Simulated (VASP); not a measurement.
## BP: single point with PBE

BP:

```
B P
1.0
     0.00000    2.27414    2.27414
     2.27414    0.00000    2.27414
     2.27414    2.27414    0.00000
B P
1 1
Direct
  0.00000 0.00000 0.00000
  0.25000 0.25000 0.25000
```

| Item | Value |
| --- | --- |
| Program | VASP 6.6.1 |
| Task | single point |
| Functional | PBE |
| Potentials or basis | VASP PAW PBE potentials, release 64 (B, P) |
| Cutoff | 500 eV |
| k mesh | 14 × 14 × 14 |
| Occupations | gaussian, width 0.02 eV |
| Spin | no spin polarisation |

```json
{
 "Pressure": "-0.2 GPa",
 "Band gap on the k mesh": "1.25 eV (least direct gap 3.39 eV)"
}
```

Levels at points of the mesh, in eV from the valence-band top:
| k point | band 2 | band 3 | band 4 | band 5 | band 6 | band 7 |
| --- | --- | --- | --- | --- | --- | --- |
| (0.00, 0.00, 0.00) | 0.00 | 0.00 | 0.00 | 3.39 | 3.39 | 3.39 |
| (0.50, 0.00, 0.00) | -8.98 | -1.75 | -1.75 | 3.74 | 4.71 | 4.71 |
| (0.50, 0.50, 0.00) | -8.55 | -4.09 | -4.09 | 1.35 | 1.67 | 12.06 |

Wall time 16 s on 1 thread of Intel(R) Xeon(R) Processor (Emerald Rapids), with other jobs on the host, peak memory 0.15 GiB.

A k mesh can miss the band edges. A hybrid or GW would open this gap; PBE tends to underestimate it.
